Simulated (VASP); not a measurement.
Write the native input for VASP 6.6.1 that does the following.

- Task: single point
- Functional: PBEsol
- Potentials or basis: VASP PAW PBE potentials, release 64 (Mg, F)
- Cutoff: 600 eV
- k mesh: 6 × 6 × 6
- Occupations: gaussian, width 0.1 eV
- Spin: no spin polarisation
- Dipole correction: no
- Further INCAR settings: ALGO = Normal; EDIFF = 1e-06; NBANDS = 15

The structure of MgF2 lies in POSCAR:

```
MgF2
1.0
    0.0000000000      2.6669115167      2.6669115167
    2.6669115167      0.0000000000      2.6669115167
    2.6669115167      2.6669115167      0.0000000000
Mg F
1 2
Direct
    0.0000000000      0.0000000000      0.0000000000
    0.2500000000      0.2500000000      0.2500000000
    0.7500000000      0.7500000000      0.7500000000
```

This cell differs from its parent crystal: Cd replaced by Mg, lengths x 0.993, strained.

The input as run:

INCAR

```
SYSTEM = MgF2
PREC     = Accurate       ! precision mode
ENCUT    = 600            ! plane-wave cutoff, eV
EDIFF    = 1E-6           ! SCF threshold, eV
ISMEAR   = 0              ! smearing method
SIGMA    = 0.1            ! smearing width, eV
LREAL    = .False.        ! projectors in reciprocal space
LASPH    = .True.         ! aspherical terms in the spheres
NELM     = 120            ! most SCF steps
ALGO     = Normal         ! electronic algorithm
ISIF     = 2              ! what is computed and relaxed
LWAVE    = .False.        ! write WAVECAR
LCHARG   = .False.        ! write CHGCAR
GGA      = PS             ! functional
NBANDS   = 15             ! bands
GGA_COMPAT= .False.
```

KPOINTS

```
Automatic mesh
0
Gamma
  6 6 6
  0 0 0
```

Potentials or basis: VASP PAW PBE potentials, release 64 (Mg, F).

The run is started by

```bash
$ cat potpaw_PBE.64/Mg/POTCAR potpaw_PBE.64/F/POTCAR > POTCAR
$ mpirun -np 1 vasp_std > vasp.out
```

Results of the run:

```
Pressure               : -16.6 GPa
Band gap on the k mesh : 4.85 eV (least direct gap 5.34 eV)
```

Caveat: the cell differs from its parent crystal (Cd replaced by Mg, lengths x 0.993, strained); the cell stands under tension; the PAW data sets were made with another functional, which shifts forces and pressure a little.

Wall time 9.3 s on 1 thread of Intel(R) Xeon(R) Platinum 8488C (Sapphire Rapids), on a shared host, peak memory 0.16 GiB.
